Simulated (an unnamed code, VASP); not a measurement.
## One calculation of Ge, two programs

```
CELL_PARAMETERS angstrom
0.00000 2.81478 2.81478
2.81478 0.00000 2.81478
2.81478 2.81478 0.00000
ATOMIC_POSITIONS crystal
Ge 0.50000 0.50000 0.50000
Ge 0.75000 0.75000 0.75000
```

Alike in both runs: task single point; functional LDA; k mesh 10 × 10 × 10; occupations fermi-dirac, width 0.2 eV; no spin polarisation.

```csv
,VASP,unnamed code
version,VASP 6.6.1,unnamed code
potentials or method,"VASP PAW LDA potentials, release 64 (Ge_d), cutoff 520 eV","plane waves (420 eV) with PAW, scalar-relativistic"
valence electrons in the cell,28,28
```

|  | VASP | unnamed code | unnamed code less VASP |
| --- | --- | --- | --- |
| pressure (GPa) | 0.0 | -0.2 | -0.21 |

LDA's correlation is that of Perdew and Zunger in VASP and of Perdew and Wang (1992) in the unnamed code.

Time and hardware:

|  | VASP | unnamed code |
| --- | --- | --- |
| wall time | not given | 1.5 s |
| run on | 1 core | 2 threads |
| processor | Intel Xeon 8259CL | Arm Neoverse V1 |
| launch command | `mpirun -np 1 vasp_std > vasp.out` | `dft run input.yaml --threads 2 --pin off --max-ram 5120MiB --backend cpu --events-out ev --progress --plain --runs-dir out` |

Each time is that of a single run on a host shared with other jobs, which can slow it. A time includes anything else that the run computed. The unnamed code was a development build.
